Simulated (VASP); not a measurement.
# TaN in VASP: a series of runs, part 2 of 3

VASP 6.6.1.

### 3 Single point, PBEsol (shear of c along a, cell held: +2.0 %, then relaxed in part)

File INCAR:

```
  PREC = Accurate
  ENCUT = 520
  EDIFF = 1E-7
  ISMEAR = 0
  SIGMA = 0.1
  LREAL = False
  LASPH = True
  NELM = 60
  ALGO = Normal
  ISIF = 2
  LWAVE = False
  LCHARG = False
  GGA = PS
  NBANDS = 33
```

File KPOINTS:

```
regular mesh
0
Gamma
  12 12 12
```

File POSCAR:

```
TaN
1.0
    5.2050894132      0.0000000000      0.0000000000
   -2.6025447066      4.5077396608      0.0000000000
    0.0580717478      0.0000000000      2.9035873911
Ta N
3 3
Direct
    0.0000000000      0.0000000000      0.0000000000
    0.3334085897      0.6668171794      0.5000000000
    0.6665914103      0.3331828206      0.5000000000
    0.5000000000      0.0000000000      0.0000000000
    0.5000000000      0.5000000000      0.0000000000
    0.0000000000      0.5000000000      0.0000000000
```

Potentials or basis: VASP PAW PBE potentials, release 64 (Ta_pv, N).

Launch:

```
> cat potpaw_PBE.64/Ta_pv/POTCAR potpaw_PBE.64/N/POTCAR > POTCAR
> mpirun -np 1 vasp_std > vasp.out
```

OUTCAR:

```text
PREC = Accurate
   ENCUT = 520
   EDIFF = 1E-7
   ISMEAR = 0
   LREAL = False
   LASPH = True
   NELM = 60
   ISIF = 2
   GGA = PS

 ion  position               nearest neighbor table
   1  0.000  0.000  0.000-   5 2.60   6 2.60   6 2.60   5 2.60   4 2.60   4 2.60   3 3.31   2 3.31
                             3 3.31   2 3.31   3 3.34   2 3.34   3 3.34   2 3.34   2 3.36   3 3.36
   2  0.333  0.667  0.500-   6 2.07   5 2.07   4 2.09   4 2.09   5 2.11   6 2.11   3 3.00   3 3.01
                             3 3.01   1 3.31   1 3.31   1 3.34   1 3.34   1 3.36   1 3.36
   3  0.667  0.333  0.500-   5 2.07   6 2.07   4 2.09   4 2.09   5 2.11   6 2.11   2 3.00   2 3.01
                             2 3.01   1 3.31   1 3.31   1 3.34   1 3.34   1 3.36   1 3.36
   4  0.500  0.000  0.000-   2 2.09   3 2.09   2 2.09   3 2.09   1 2.60   1 2.60
   5  0.500  0.500  0.000-   2 2.07   3 2.07   2 2.11   3 2.11   1 2.60   1 2.60
   6  0.000  0.500  0.000-   3 2.07   2 2.07   2 2.11   3 2.11   1 2.60   1 2.60

  LATTYP: Found a base centered monoclinic cell.
 ALAT       =     5.2050894132
 B/A-ratio  =     1.7320508076
 C/A-ratio  =     0.5579477738
 COS(beta)  =    -0.0199960012

  Lattice vectors:

 A1 = (  -2.6025447066,   4.5077396608,   0.0000000000)
 A2 = (  -2.6025447066,  -4.5077396608,   0.0000000000)
 A3 = (   0.0580717478,   0.0000000000,   2.9035873911)

Analysis of symmetry for initial positions (statically):
=====================================================================
 Subroutine PRICEL returns:
 Original cell was already a primitive cell.

 Routine SETGRP: Setting up the symmetry group for a
 base centered monoclinic supercell.

 Subroutine GETGRP returns: Found  4 space group operations
 (whereof  4 operations were pure point group operations)
 out of a pool of  4 trial point group operations.

The static configuration has the point symmetry C_2h.

Analysis of symmetry for dynamics (positions and initial velocities):
=====================================================================
 Subroutine PRICEL returns:
 Original cell was already a primitive cell.

 Routine SETGRP: Setting up the symmetry group for a
 base centered monoclinic supercell.

 Subroutine GETGRP returns: Found  4 space group operations
 (whereof  4 operations were pure point group operations)
 out of a pool of  4 trial point group operations.

The dynamic configuration has the point symmetry C_2h.

 Subroutine INISYM returns: Found  4 space group operations
 (whereof  4 operations are pure point group operations),
 and found     1 'primitive' translations

----------------------------------------------------------------------------------------

                                     Primitive cell

  volume of cell :      68.1274

  direct lattice vectors                    reciprocal lattice vectors
     5.205089413  0.000000000  0.000000000     0.192119658  0.110920336 -0.003842393
    -2.602544707  4.507739661  0.000000000     0.000000000  0.221840673  0.000000000
     0.058071748  0.000000000  2.903587391     0.000000000  0.000000000  0.344401551

  length of vectors
     5.205089413  5.205089413  2.904168051     0.221873947  0.221840673  0.344401551

  position of ions in fractional coordinates (direct lattice)
     0.000000000  0.000000000  0.000000000
[... 45 lines left out ...]
  0.166667  0.000000  0.000000      4.000000
  0.250000  0.000000  0.000000      4.000000
  0.333333  0.000000  0.000000      4.000000
  0.416667  0.000000  0.000000      4.000000
[... 16 lines left out ...]
  0.333333  0.166667  0.000000      4.000000
  0.416667  0.166667  0.000000      4.000000
 [... further k-points ...]
   k-points           NKPTS =    476   k-points in BZ     NKDIM =    476   number of bands    NBANDS=     33
   number of dos      NEDOS =    301   number of ions     NIONS =      6
   total plane-waves  NPLWV =  38400
   dimension x,y,z NGX =    40 NGY =   40 NGZ =   24
   dimension x,y,z NGXF=    80 NGYF=   80 NGZF=   48
   ions per type =               3   3
   NGX,Y,Z   is equivalent  to a cutoff of  12.78, 12.78, 13.74 a.u.
   NGXF,Y,Z  is equivalent  to a cutoff of  25.55, 25.55, 27.48 a.u.
 SYSTEM =  unknown system
   PREC   = accura    normal or accurate (medium, high low for compatibility)
   ISTART =      0    job   : 0-new  1-cont  2-samecut
   ICHARG =      2    charge: 1-file 2-atom 10-const
   ISPIN  =      1    spin polarized calculation?
   LNONCOLLINEAR =      F non collinear calculations
   LSORBIT =      F    spin-orbit coupling
   LASPH  =      T    aspherical Exc in radial PAW
   ENCUT  =  520.0 eV  38.22 Ry    6.18 a.u.   9.68  9.68  5.40*2*pi/ulx,y,z
   NELM   =     60;   NELMIN=  2; NELMDL= -5     # of ELM steps
   EDIFF  = 0.1E-06   stopping-criterion for ELM
   LREAL  =      F    real-space projection
   EDIFFG = 0.1E-05   stopping-criterion for IOM
   NSW    =      0    number of steps for IOM
   IBRION =     -1    ionic relax: 0-MD 1-quasi-New 2-CG
   NFREE  =      0    steps in history (QN), initial steepest desc. (CG)
   ISIF   =      2    stress and relaxation
   ISYM   =      2    0-nonsym 1-usesym 2-fastsym
   POTIM  = 0.5000    time-step for ionic-motion
   TEBEG  =    0.0;   TEEND  =   0.0 temperature during run
   PSTRESS=    0.0 pullay stress
   NELECT =      48.0000    total number of electrons
   NUPDOWN=      -1.0000    fix difference up-down
   EMIN   =  10.00;   EMAX   =-10.00  energy-range for DOS
   EFERMI =   0.00;   METHOD = LEGACY
   ISMEAR =     0;   SIGMA  =   0.10  broadening in eV -4-tet -1-fermi 0-gaus
   EFERMI_NEDOS =   21; number of points for ismear=-14 and -15
   IALGO  =     38    algorithm
   IMIX   =      4    mixing-type and parameters
     AMIX     =   0.40;   BMIX     =  1.00
     AMIX_MAG =   1.60;   BMIX_MAG =  1.00
  volume/ion in A,a.u.               =      11.35        76.62
  Fermi-wavevector in a.u.,A,eV,Ry     =   1.456737  2.752835 28.872704  2.122084
  Thomas-Fermi vector in A             =   2.573621
   LORBIT       =      0    0 simple, 1 ext, 2 COOP (PROOUT), +10 PAW based schemes
   GGA     = PS    functional components
   LHFCALC =     F    Hartree Fock is set to
   AEXX    =    0.0000 exact exchange contribution
   IVDW    =     0    specifies the selected vdW correction
   LEPSILON=     F    determine dielectric tensor
   LRPA    =     F    only Hartree local field effects (RPA)
 non-spin polarized calculation
 Gauss-broadening in eV      SIGMA  =   0.10
  energy-cutoff  :      520.00
  volume of cell :       68.13
 maximum number of plane-waves:      1850
   NGX = 19   NGY = 19   NGZ = 11

 number of electron      47.9999998 magnetization

 Free energy of the ion-electron system (eV)
  ---------------------------------------------------
  ext. energy  EPLUGINS =         0.00000000
  ---------------------------------------------------
  free energy    TOTEN  =       -68.69083336 eV

  energy without entropy =      -68.68765402  energy(sigma->0) =      -68.68924369

 E-fermi :   8.0287     XC(G=0): -13.1717

 val. band max:        8.0274299312   @ k =  -0.1667   0.0833   0.1667
 cond. band min:       8.0463681925   @ k =   0.0000   0.1667   0.0000
 fundamental gap:      0.0189382613
 Fermi energy:         8.0287195214

 k-point     1 :       0.0000    0.0000    0.0000
  band No.  band energies     occupation
      1     -28.1382      2.00000
      2     -28.1363      2.00000
      3     -27.7559      2.00000
      4     -27.7544      2.00000
      5     -27.5259      2.00000
      6     -27.4289      2.00000
[... 853 lines left out ...]
     32      11.1835      0.00000
     33      11.4903      0.00000

 [... further k-points ...]

------------------------ aborting loop because EDIFF is reached ----------------------------------------

  FORCE on cell =-STRESS in cart. coord.  units (eV):
  Direction    XX          YY          ZZ          XY          YZ          ZX
  --------------------------------------------------------------------------------------
  -------------------------------------------------------------------------------------
  Total        0.3526844      0.3803254      0.5862755      0.0000000      0.0000000     -1.7612033
  in kB        8.2942082      8.9442511     13.7876545      0.0000000      0.0000000    -41.4188606
  external PRESSURE =      10.3420380 kB  Pullay stress =       0.0000000 kB

 VOLUME and BASIS-vectors are now :
 -----------------------------------------------------------------------------
  energy-cutoff  :      520.00
  volume of cell :       68.13
      direct lattice vectors                 reciprocal lattice vectors
     5.205089413  0.000000000  0.000000000     0.192119658  0.110920336 -0.003842393
    -2.602544707  4.507739661  0.000000000     0.000000000  0.221840673  0.000000000
     0.058071748  0.000000000  2.903587391     0.000000000  0.000000000  0.344401551

 POSITION                                       TOTAL-FORCE (eV/Angst)
 -----------------------------------------------------------------------------------
      0.00000      0.00000      0.00000         0.000000      0.000000      0.000000
      0.02904      3.00584      1.45179        -0.000000     -0.003775      0.000000
      2.63158      1.50190      1.45179         0.000000      0.003775     -0.000000
      2.60254      0.00000      0.00000         0.000000      0.000000      0.000000
      1.30127      2.25387      0.00000         0.000000      0.000000      0.000000
     -1.30127      2.25387      0.00000         0.000000      0.000000      0.000000
 -----------------------------------------------------------------------------------
    total drift:                                0.000000     -0.000000     -0.000000

  FREE ENERGIE OF THE ION-ELECTRON SYSTEM (eV)
  ---------------------------------------------------
  free  energy   TOTEN  =       -68.6908333624 eV

  energy  without entropy=      -68.6876540249  energy(sigma->0) =      -68.68924369
```

OSZICAR:

```text
N       E                     dE             d eps       ncg     rms          rms(c)
DAV:   1     0.442252875469E+03    0.44225E+03   -0.25976E+04 31456   0.152E+03
DAV:   2    -0.488692301315E+02   -0.49112E+03   -0.46783E+03 35860   0.448E+02
DAV:   3    -0.780487632995E+02   -0.29180E+02   -0.28546E+02 38405   0.105E+02
DAV:   4    -0.786706556263E+02   -0.62189E+00   -0.61554E+00 39631   0.147E+01
DAV:   5    -0.786856335664E+02   -0.14978E-01   -0.14957E-01 40011   0.179E+00    0.463E+01
DAV:   6    -0.693030926826E+02    0.93825E+01   -0.44419E+01 40429   0.370E+01    0.201E+01
DAV:   7    -0.688936090616E+02    0.40948E+00   -0.35923E+00 40365   0.139E+01    0.115E+01
DAV:   8    -0.687273533632E+02    0.16626E+00   -0.68834E-01 39612   0.516E+00    0.380E+00
DAV:   9    -0.686925407501E+02    0.34813E-01   -0.88827E-02 39082   0.281E+00    0.460E-01
DAV:  10    -0.686912402914E+02    0.13005E-02   -0.18003E-02 40661   0.739E-01    0.209E-01
DAV:  11    -0.686908579075E+02    0.38238E-03   -0.29967E-03 39484   0.353E-01    0.519E-02
DAV:  12    -0.686908343996E+02    0.23508E-04   -0.21922E-04 39513   0.986E-02    0.200E-02
DAV:  13    -0.686908332981E+02    0.11015E-05   -0.10288E-05 38786   0.230E-02    0.466E-03
DAV:  14    -0.686908335123E+02   -0.21420E-06   -0.12707E-06 39036   0.642E-03    0.274E-03
DAV:  15    -0.686908333678E+02    0.14443E-06   -0.42550E-07 33814   0.403E-03    0.260E-04
DAV:  16    -0.686908333624E+02    0.54624E-08   -0.17461E-08 20132   0.942E-04
   1 F= -.68690833E+02 E0= -.68689244E+02  d E =-.317934E-02
```

Wall time 24 min (1 thread of Intel Xeon 8259CL, shared host); peak memory 0.83 GiB.

Results:

```yaml
Free_energy: -68.6908 eV
Pressure: 1.0 GPa
Largest_force: 0.004 eV/Å
Band_gap_on_the_k_mesh: zero (bands 24 and 25 overlap by 2.19 eV)
```

Forces on the atoms (eV/Å):
```
Ta   0.000  0.000  0.000
Ta   0.000 -0.004  0.000
Ta   0.000  0.004  0.000
N    0.000  0.000  0.000
N    0.000  0.000  0.000
N    0.000  0.000  0.000
```

Caveat: the cell differs from its parent crystal (shear of c along a, cell held: +2.0 %, then relaxed in part); the PAW data sets were made with another functional, which shifts forces and pressure a little; spin-orbit coupling is left out, which moves the levels of the heavy elements.

(Continued in part 3 of 3.)

The gap in the log of VASP goes by the Fermi energy; the results here count the filled bands.